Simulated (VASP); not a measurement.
Here is a VASP 6.6.1 calculation.

Contents of POSCAR:

```
InSb
1.0
    0.0000000000      3.3438484048      3.3438484048
    3.3438484048      0.0000000000      3.3438484048
    3.3438484048      3.3438484048      0.0000000000
In Sb
1 1
Direct
    0.0000000000      0.0000000000      0.0000000000
    0.2500000000      0.2500000000      0.2500000000
```

The input INCAR.step1:

```
PREC     = Accurate       # precision mode
ENCUT    = 550            # plane-wave cutoff, eV
ISMEAR   = -1             # smearing method
SIGMA    = 0.02           # smearing width, eV
LREAL    = False          # projectors in reciprocal space
LASPH    = True           # aspherical terms in the spheres
NELM     = 120            # most SCF steps
NBANDS   = 16             # bands
GGA      = PE             # functional
ALGO     = Normal         # electronic algorithm
EDIFF    = 1E-5           # SCF threshold, eV
LWAVE    = True           # write WAVECAR
LCHARG   = False          # write CHGCAR
GGA_COMPAT= False
```

File INCAR.step2:

```
PREC     = Accurate       # precision mode
ENCUT    = 550            # plane-wave cutoff, eV
EDIFF    = 1E-6           # SCF threshold, eV
ISMEAR   = -1             # smearing method
SIGMA    = 0.02           # smearing width, eV
LREAL    = False          # projectors in reciprocal space
LASPH    = True           # aspherical terms in the spheres
NELM     = 120            # most SCF steps
ALGO     = Normal         # electronic algorithm
ISIF     = 2              # what is computed and relaxed
LWAVE    = False          # write WAVECAR
LCHARG   = False          # write CHGCAR
METAGGA  = R2SCAN         # meta-GGA
LMIXTAU  = True         
NBANDS   = 16             # bands
ISTART   = 1            
GGA_COMPAT= False
```

Contents of KPOINTS:

```
regular mesh
0
Gamma
  6 6 6
```

Potentials or basis: VASP PAW PBE potentials, release 64 (In_d, Sb).

Command:

```console
$ cat potpaw_PBE.64/In_d/POTCAR potpaw_PBE.64/Sb/POTCAR > POTCAR
$ cp INCAR.step1 INCAR
$ mpirun -np 1 vasp_std > vasp.out
$ cp INCAR.step2 INCAR
$ mpirun -np 1 vasp_std > vasp.out
```

**Question.** What does it give for the band gap on the k mesh?

**Answer.** Zero (filled and empty bands touch).

**Question.** Predict the pressure.

**Answer.** -2.2 GPa.

Caveat: semilocal functionals underestimate gaps, and a narrow one can read as zero; the PAW data sets were made with another functional, which shifts forces and pressure a little; spin-orbit coupling is left out, which moves the levels of the heavy elements.

The r2SCAN single point behind this (2 atoms in its input) took 2.9 min (wall time) on one MPI rank of Intel Xeon 8481C. The host was shared with other jobs.
